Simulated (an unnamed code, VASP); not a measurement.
## Two plane-wave programs on Mn2FeSe3

The input INCAR:

```
PREC = Accurate
ENCUT = 520
EDIFF = 1E-6
ISMEAR = -1
SIGMA = 0.05
LREAL = F
LASPH = T
NELM = 150
ALGO = Normal
ISIF = 2
LWAVE = F
LCHARG = F
ISPIN = 2
MAGMOM = 0 0 0 3 -2 4
LORBIT = 11
LMAXMIX = 4
GGA = PE
NBANDS = 39
```

Contents of KPOINTS:

```
regular mesh
0
Gamma
  9 9 3
```

The input POSCAR:

```
Mn2FeSe3
1.0
    3.5257490756      0.0000000000      0.0000000000
   -1.7628745378      3.0533882668      0.0000000000
    0.0000000000      0.0000000000      8.5645230000
Se Fe Mn
3 1 2
Direct
    0.0000000000      0.0000000000      0.5000000000
    0.6666666667      0.3333333333      0.8394020000
    0.3333333333      0.6666666667      0.1605980000
    0.0000000000      0.0000000000      0.0000000000
    0.6666666667      0.3333333333      0.3332160000
    0.3333333333      0.6666666667      0.6667840000
```

input.yaml

```yaml
crystal:
  lattice:
    - [3.5257490756, 0.0, 0.0]
    - [-1.7628745378, 3.0533882668, 0.0]
    - [0.0, 0.0, 8.564523]
  atoms:
    - { symbol: Se, position: [0.0, 0.0, 0.5] }
    - { symbol: Se, position: [0.6666666667, 0.3333333333, 0.839402] }
    - { symbol: Se, position: [0.3333333333, 0.6666666667, 0.160598] }
    - { symbol: Fe, position: [0.0, 0.0, 0.0], spin: 3.0 }
    - { symbol: Mn, position: [0.6666666667, 0.3333333333, 0.333216], spin: -2.0 }
    - { symbol: Mn, position: [0.3333333333, 0.6666666667, 0.666784], spin: 4.0 }
hamiltonian:
  xc: pbe
  pseudopotentials: { kind: paw }
magnetization:
  spin_polarized: true
kpoints:
  mp_grid: { grid: [9, 9, 3] }
scf:
  occupations: { method: fermi_dirac, width: 0.05 }
output:
  forces: true
  stress: true
  eigenvalues: true
```

Alike in both runs: task single point; functional PBE; k mesh 9 × 9 × 3; occupations fermi-dirac, width 0.05 eV; collinear spin.

|  | VASP | unnamed code |
| --- | --- | --- |
| version | VASP 6.6.1 | unnamed code |
| potentials or method | VASP PAW PBE potentials, release 64 (Se, Fe, Mn_pv) | unnamed-code PAW |
| plane-wave cutoff (eV) | 520 | 420 |
| valence electrons in the cell | 52 | 94 |

The unnamed code gave:

- gap on the k mesh at the Fermi level (eV): none
- pressure (GPa): 17.9
- traceless stress, the component that is largest in VASP (GPa): 1.24
- rms of the force components (eV/Å): 0.158
- net moment per atom (μB): 0.42
- size of the moment on the site where the two differ most (μB): 3.52

Problem. Which values does VASP return?

Solution. gap on the k mesh at the Fermi level (eV): none; pressure (GPa): 18.0; traceless stress, the component that is largest in VASP (GPa): 1.24; rms of the force components (eV/Å): 0.159; net moment per atom (μB): 0.41; size of the moment on the site where the two differ most (μB): 3.61.

Site moments also hang on the region over which each program counts them. Atom by atom the forces differ by 0.004 eV/Å (rms over components). A gap of «none» marks a metal or a gap that the smearing closes. The functional is the same, so the differences come from potentials, cutoffs and numerics. VASP's potentials hold 52 valence electrons a cell and the unnamed code's 94, so a difference there can come from the potentials and not from the codes.

Run times:

- unnamed code: 42 s of wall time on 2 threads of an Arm Neoverse V1, started by `dft run input.yaml --threads 2 --pin off --max-ram 5632MiB --backend cpu --events-out ev --progress --plain --runs-dir out`.

Each run was timed once on a shared host, so it is rough. A run may also have computed things that aren't shown. The unnamed code was a development build. These times show the scale of the cost.
